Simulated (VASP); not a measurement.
# WS2 (P6_3/mmc) in VASP: a series of runs

WS2 is run at these levels: PBE, RPBE; tasks: single point.

Everything below comes from runs of VASP 6.6.1. Logs are shortened: lines on timing, memory, paths and dates and some standing lists are left out, and cuts for length are marked.

**1. The cell of the first run**

The structure is hexagonal, space group P6_3/mmc (No. 194). Conventional cell: a = 3.137 Å, b = 3.137 Å, c = 12.331 Å, α = 90.00°, β = 90.00°, γ = 120.00°. Within 3.2 Å of W (site symmetry -6m2) lie 6 S at 2.38 Å and 6 W at 3.14 Å. S (site symmetry 3m) has 3 W at 2.38 Å and 7 S at 3.08 to 3.14 Å within 3.2 Å.

**2. Single point, PBE**

File INCAR:

```
SYSTEM = WS2
ALGO = Normal ; EDIFF = 1E-6
ENCUT = 520 ; GGA = PE
ISIF = 2 ; ISMEAR = -1
LASPH = .TRUE. ; LCHARG = .FALSE.
LREAL = .FALSE. ; LWAVE = .FALSE.
NBANDS = 35 ; NELM = 100
PREC = Accurate ; SIGMA = 0.05
```

File KPOINTS:

```
k-points
0
G
  10 10 3
  0 0 0
```

File POSCAR:

```
WS2
1.0
    3.1370217585      0.0000000000      0.0000000000
   -1.5685108793      2.7167405351      0.0000000000
    0.0000000000      0.0000000000     12.3310603717
W S
2 4
Direct
    0.6666666667      0.3333333333      0.7500000000
    0.3333333333      0.6666666667      0.2500000000
    0.6666666667      0.3333333333      0.3750000000
    0.3333333333      0.6666666667      0.8750000000
    0.6666666667      0.3333333333      0.1250000000
    0.3333333333      0.6666666667      0.6250000000
```

Potentials or basis: VASP PAW PBE potentials, release 64 (W_sv, S).

Run with:

```console
$ cat potpaw_PBE.64/W_sv/POTCAR potpaw_PBE.64/S/POTCAR > POTCAR
$ mpirun -np 1 vasp_std > vasp.out
```

OUTCAR:

```text
SYSTEM = WS2
   EDIFF = 1E-6
   ENCUT = 520
   GGA = PE
   ISIF = 2
   ISMEAR = -1
   LASPH = .TRUE.
   LREAL = .FALSE.
   NELM = 100
   PREC = Accurate

 ion  position               nearest neighbor table
   1  0.667  0.333  0.750-   4 2.38   6 2.38   4 2.38   6 2.38   4 2.38   6 2.38
   2  0.333  0.667  0.250-   3 2.38   5 2.38   3 2.38   5 2.38   3 2.38   5 2.38
   3  0.667  0.333  0.375-   2 2.38   2 2.38   2 2.38
   4  0.333  0.667  0.875-   1 2.38   1 2.38   1 2.38
   5  0.667  0.333  0.125-   2 2.38   2 2.38   2 2.38
   6  0.333  0.667  0.625-   1 2.38   1 2.38   1 2.38

  LATTYP: Found a hexagonal cell.
 ALAT       =     3.1370217585
 C/A-ratio  =     3.9308176101

  Lattice vectors:

 A1 = (   3.1370217585,   0.0000000000,   0.0000000000)
 A2 = (  -1.5685108793,   2.7167405351,   0.0000000000)
 A3 = (   0.0000000000,   0.0000000000,  12.3310603717)

Analysis of symmetry for initial positions (statically):
=====================================================================
 Subroutine PRICEL returns:
 Original cell was already a primitive cell.

 Routine SETGRP: Setting up the symmetry group for a
 hexagonal supercell.

 Subroutine GETGRP returns: Found 24 space group operations
 (whereof 12 operations were pure point group operations)
 out of a pool of 24 trial point group operations.

The static configuration has the point symmetry D_3d.
 The point group associated with its full space group is D_6h.

Analysis of symmetry for dynamics (positions and initial velocities):
=====================================================================
 Subroutine PRICEL returns:
 Original cell was already a primitive cell.

 Routine SETGRP: Setting up the symmetry group for a
 hexagonal supercell.

 Subroutine GETGRP returns: Found 24 space group operations
 (whereof 12 operations were pure point group operations)
 out of a pool of 24 trial point group operations.

The dynamic configuration has the point symmetry D_3d.
 The point group associated with its full space group is D_6h.

 Subroutine INISYM returns: Found 24 space group operations
 (whereof 12 operations are pure point group operations),
 and found     1 'primitive' translations

----------------------------------------------------------------------------------------

                                     Primitive cell

  volume of cell :     105.0911

  direct lattice vectors                    reciprocal lattice vectors
     3.137021758  0.000000000  0.000000000     0.318773690  0.184044075  0.000000000
    -1.568510879  2.716740535  0.000000000     0.000000000  0.368088151  0.000000000
     0.000000000  0.000000000 12.331060372     0.000000000  0.000000000  0.081096027

  length of vectors
     3.137021758  3.137021759 12.331060372     0.368088151  0.368088151  0.081096027

  position of ions in fractional coordinates (direct lattice)
     0.666666667  0.333333333  0.750000000
     0.333333333  0.666666667  0.250000000
     0.666666667  0.333333333  0.375000000
     0.333333333  0.666666667  0.875000000
     0.666666667  0.333333333  0.125000000
     0.333333333  0.666666667  0.625000000

  ion indices of the primitive-cell ions
   primitive index   ion index
                 1           1
                 2           2
                 3           3
                 4           4
                 5           5
                 6           6

----------------------------------------------------------------------------------------

 KPOINTS: k-points

Automatic generation of k-mesh.
 Grid dimensions read from file:
 generate k-points for:   10   10    3

 Generating k-lattice:

  Cartesian coordinates                     Fractional coordinates (reciprocal lattice)
     0.031877369  0.018404408  0.000000000     0.100000000  0.000000000  0.000000000
     0.000000000  0.036808815  0.000000000     0.000000000  0.100000000  0.000000000
     0.000000000  0.000000000  0.027032009     0.000000000  0.000000000  0.333333333

  Length of vectors
     0.036808815  0.036808815  0.027032009

  Shift w.r.t. Gamma in fractional coordinates (k-lattice)
     0.000000000  0.000000000  0.000000000

 Subroutine IBZKPT returns following result:
 ===========================================

 Found     28 irreducible k-points:

 Following reciprocal coordinates:
            Coordinates               Weight
  0.000000  0.000000  0.000000      1.000000
  0.100000 -0.000000  0.000000      6.000000
  0.200000 -0.000000  0.000000      6.000000
  0.300000  0.000000  0.000000      6.000000
  0.400000  0.000000  0.000000      6.000000
  0.500000  0.000000  0.000000      3.000000
[... 16 lines left out ...]
  0.300000  0.100000  0.333333     24.000000
  0.400000  0.100000  0.333333     24.000000
 [... further k-points ...]
   k-points           NKPTS =     28   k-points in BZ     NKDIM =     28   number of bands    NBANDS=     35
   number of dos      NEDOS =    301   number of ions     NIONS =      6
   total plane-waves  NPLWV =  55296
   dimension x,y,z NGX =    24 NGY =   24 NGZ =   96
   dimension x,y,z NGXF=    48 NGYF=   48 NGZF=  192
   ions per type =               2   4
   NGX,Y,Z   is equivalent  to a cutoff of  12.72, 12.72, 12.94 a.u.
   NGXF,Y,Z  is equivalent  to a cutoff of  25.44, 25.44, 25.89 a.u.
 SYSTEM =  WS2
   PREC   = accura    normal or accurate (medium, high low for compatibility)
   ISTART =      0    job   : 0-new  1-cont  2-samecut
   ICHARG =      2    charge: 1-file 2-atom 10-const
   ISPIN  =      1    spin polarized calculation?
   LNONCOLLINEAR =      F non collinear calculations
   LSORBIT =      F    spin-orbit coupling
   LASPH  =      T    aspherical Exc in radial PAW
   ENCUT  =  520.0 eV  38.22 Ry    6.18 a.u.   5.83  5.83 22.93*2*pi/ulx,y,z
   NELM   =    100;   NELMIN=  2; NELMDL= -5     # of ELM steps
   EDIFF  = 0.1E-05   stopping-criterion for ELM
   LREAL  =      F    real-space projection
   EDIFFG = 0.1E-04   stopping-criterion for IOM
   NSW    =      0    number of steps for IOM
   IBRION =     -1    ionic relax: 0-MD 1-quasi-New 2-CG
   NFREE  =      0    steps in history (QN), initial steepest desc. (CG)
   ISIF   =      2    stress and relaxation
   ISYM   =      2    0-nonsym 1-usesym 2-fastsym
   POTIM  = 0.5000    time-step for ionic-motion
   TEBEG  =    0.0;   TEEND  =   0.0 temperature during run
   PSTRESS=    0.0 pullay stress
   NELECT =      52.0000    total number of electrons
   NUPDOWN=      -1.0000    fix difference up-down
   EMIN   =  10.00;   EMAX   =-10.00  energy-range for DOS
   EFERMI =   0.00;   METHOD = LEGACY
   ISMEAR =    -1;   SIGMA  =   0.05  broadening in eV -4-tet -1-fermi 0-gaus
   EFERMI_NEDOS =   21; number of points for ismear=-14 and -15
   IALGO  =     38    algorithm
   IMIX   =      4    mixing-type and parameters
     AMIX     =   0.40;   BMIX     =  1.00
     AMIX_MAG =   1.60;   BMIX_MAG =  1.00
  volume/ion in A,a.u.               =      17.52       118.20
  Fermi-wavevector in a.u.,A,eV,Ry     =   1.294853  2.446918 22.812142  1.676645
  Thomas-Fermi vector in A             =   2.426410
   LORBIT       =      0    0 simple, 1 ext, 2 COOP (PROOUT), +10 PAW based schemes
   GGA     = PE    functional components
   LHFCALC =     F    Hartree Fock is set to
   AEXX    =    0.0000 exact exchange contribution
   IVDW    =     0    specifies the selected vdW correction
   LEPSILON=     F    determine dielectric tensor
   LRPA    =     F    only Hartree local field effects (RPA)
 non-spin polarized calculation
  energy-cutoff  :      520.00
  volume of cell :      105.09
 maximum number of plane-waves:      2858
 NGX is ok and might be reduce to    24

 number of electron      51.9999993 magnetization

 Free energy of the ion-electron system (eV)
  ---------------------------------------------------
  ext. energy  EPLUGINS =         0.00000000
  ---------------------------------------------------
  free energy    TOTEN  =       -47.12206334 eV

  energy without entropy =      -47.12206286  energy(sigma->0) =      -47.12206310

 E-fermi :   8.1629     XC(G=0): -10.9756

 val. band max:        7.6694912116   @ k =   0.0000   0.0000   0.0000
 cond. band min:       8.7658971208   @ k =   0.2000   0.2000   0.0000
 fundamental gap:      1.0964059092
 Fermi energy:         8.1629486451

 k-point     1 :       0.0000    0.0000    0.0000
  band No.  band energies     occupation
      1     -66.9357      2.00000
      2     -66.9357      2.00000
      3     -31.2266      2.00000
      4     -31.2265      2.00000
      5     -31.0372      2.00000
      6     -31.0372      2.00000
[... 27 lines left out ...]
     34      10.2965      0.00000
     35      12.4739      0.00000

 k-point     2 :       0.1000   -0.0000    0.0000
  band No.  band energies     occupation
      1     -66.9337      2.00000
      2     -66.9337      2.00000
      3     -31.2195      2.00000
      4     -31.2194      2.00000
      5     -31.0760      2.00000
      6     -31.0760      2.00000
[... 27 lines left out ...]
     34      10.3351      0.00000
     35      13.2490      0.00000

 k-point     3 :       0.2000   -0.0000    0.0000
  band No.  band energies     occupation
      1     -66.9285      2.00000
      2     -66.9285      2.00000
      3     -31.2008      2.00000
      4     -31.2008      2.00000
      5     -31.1764      2.00000
      6     -31.1764      2.00000
[... 27 lines left out ...]
     34      11.0576      0.00000
     35      14.4937      0.00000
[... 723 lines left out ...]
 k-point    23 :       0.3000    0.1000    0.3333
  band No.  band energies     occupation
      1     -66.9184      2.00000
      2     -66.9184      2.00000
      3     -31.3490      2.00000
      4     -31.3490      2.00000
      5     -31.1647      2.00000
      6     -31.1646      2.00000
[... 27 lines left out ...]
     34      12.0564      0.00000
     35      13.7629      0.00000

 k-point    24 :       0.4000    0.1000    0.3333
  band No.  band energies     occupation
      1     -66.9148      2.00000
      2     -66.9148      2.00000
      3     -31.4112      2.00000
      4     -31.4112      2.00000
      5     -31.1516      2.00000
      6     -31.1516      2.00000
[... 27 lines left out ...]
     34      11.8360      0.00000
     35      12.7053      0.00000

 [... further k-points ...]

------------------------ aborting loop because EDIFF is reached ----------------------------------------

  FORCE on cell =-STRESS in cart. coord.  units (eV):
  Direction    XX          YY          ZZ          XY          YZ          ZX
  --------------------------------------------------------------------------------------
  -------------------------------------------------------------------------------------
  Total        5.6957443      5.6957443      7.3637165     -0.0000000     -0.0000000      0.0000000
  in kB       86.8350284     86.8350284    112.2642619     -0.0000000     -0.0000000      0.0000000
  external PRESSURE =      95.3114396 kB  Pullay stress =       0.0000000 kB

 VOLUME and BASIS-vectors are now :
 -----------------------------------------------------------------------------
  energy-cutoff  :      520.00
  volume of cell :      105.09
      direct lattice vectors                 reciprocal lattice vectors
     3.137021758  0.000000000  0.000000000     0.318773690  0.184044075  0.000000000
    -1.568510879  2.716740535  0.000000000     0.000000000  0.368088151  0.000000000
     0.000000000  0.000000000 12.331060372     0.000000000  0.000000000  0.081096027

 POSITION                                       TOTAL-FORCE (eV/Angst)
 -----------------------------------------------------------------------------------
      1.56851      0.90558      9.24830         0.000000     -0.000000     -0.000000
     -0.00000      1.81116      3.08277        -0.000000      0.000000     -0.000000
      1.56851      0.90558      4.62415        -0.000000      0.000000      0.892908
     -0.00000      1.81116     10.78968         0.000000     -0.000000      0.892908
      1.56851      0.90558      1.54138         0.000000      0.000000     -0.892908
     -0.00000      1.81116      7.70691         0.000000     -0.000000     -0.892908
 -----------------------------------------------------------------------------------
    total drift:                               -0.000000      0.000000     -0.000000

  FREE ENERGIE OF THE ION-ELECTRON SYSTEM (eV)
  ---------------------------------------------------
  free  energy   TOTEN  =       -47.1220633401 eV

  energy  without entropy=      -47.1220628587  energy(sigma->0) =      -47.12206310
```

Run time: 72 s. Hardware: 1 thread of Intel Xeon Platinum 8259CL at 2.50GHz (Skylake/Cascade Lake), shared host; peak memory 0.26 GiB.

Results:

| Item | Value |
| --- | --- |
| Free energy | -47.1221 eV |
| Pressure | 9.5 GPa |
| Largest force | 0.893 eV/Å |
| Band gap on the k mesh | 1.10 eV (least direct gap 2.20 eV) |

Forces on the atoms (eV/Å):
```
W    0.000  0.000  0.000
W    0.000  0.000  0.000
S    0.000  0.000  0.893
S    0.000  0.000  0.893
S    0.000  0.000 -0.893
S    0.000  0.000 -0.893
```

Caveat: the cell stands under pressure; spin-orbit coupling is left out, which moves the levels of the heavy elements; this functional lacks dispersion, which binds layers or chains, so the pressure and a relaxed spacing across them are unreliable.

(Part 1 of 3 ends here.)
